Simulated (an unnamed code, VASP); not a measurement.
Two plane-wave programs on LiMo3O4

```
Li Mo O
1.0
     4.52596    0.00000    0.00000
     0.00000    4.52596    0.00000
     0.00000    0.00000    4.52596
Li Mo O
1 3 4
Direct
  0.00000 0.00000 0.00000
  0.50000 0.00000 0.00000
  0.00000 0.50000 0.00000
  0.00000 0.00000 0.50000
  0.28358 0.28358 0.28358
  0.28358 0.71642 0.71642
  0.71642 0.71642 0.28358
  0.71642 0.28358 0.71642
```

Alike in both runs: functional PBE; k mesh 8 × 8 × 8; occupations gaussian, width 0.1 eV; no spin polarisation.

The unnamed code relaxed the structure, and its values are those at the end. VASP's run is a single point on that final structure, the one shown.

|  | VASP | unnamed code |
| --- | --- | --- |
| version | VASP 6.6.1 | unnamed code |
| potentials or method | VASP PAW PBE potentials, release 64 (Li_sv, Mo_sv, O) | scalar-relativistic, plane waves, PAW |
| plane-wave cutoff (eV) | 520 | 420 |
| valence electrons in the cell | 69 | 69 |

|  | VASP | unnamed code | unnamed code less VASP |
| --- | --- | --- | --- |
| gap on the k mesh at the Fermi level (eV) | none | none | - |
| rms of the force components (eV/Å) | 0.016 | 0.000 | -0.0157 |

A gap of «none» marks a metal or a gap that the smearing closes.

Noted on VASP's run: the cutoff is under 1.25 times that of the potentials, so the pressure is a little rough.

Run times:

- unnamed code: 47 s of wall time on 1 thread of an Arm Neoverse V2, started by `dft run input.yaml --threads 1 --pin off --max-ram 2560MiB --backend cpu --events-out ev --progress --plain --runs-dir out`.

Each time is that of a single run on a shared host, so it is rough. The unnamed code's time covers its whole relaxation, of 4 steps. The unnamed code was a development build.
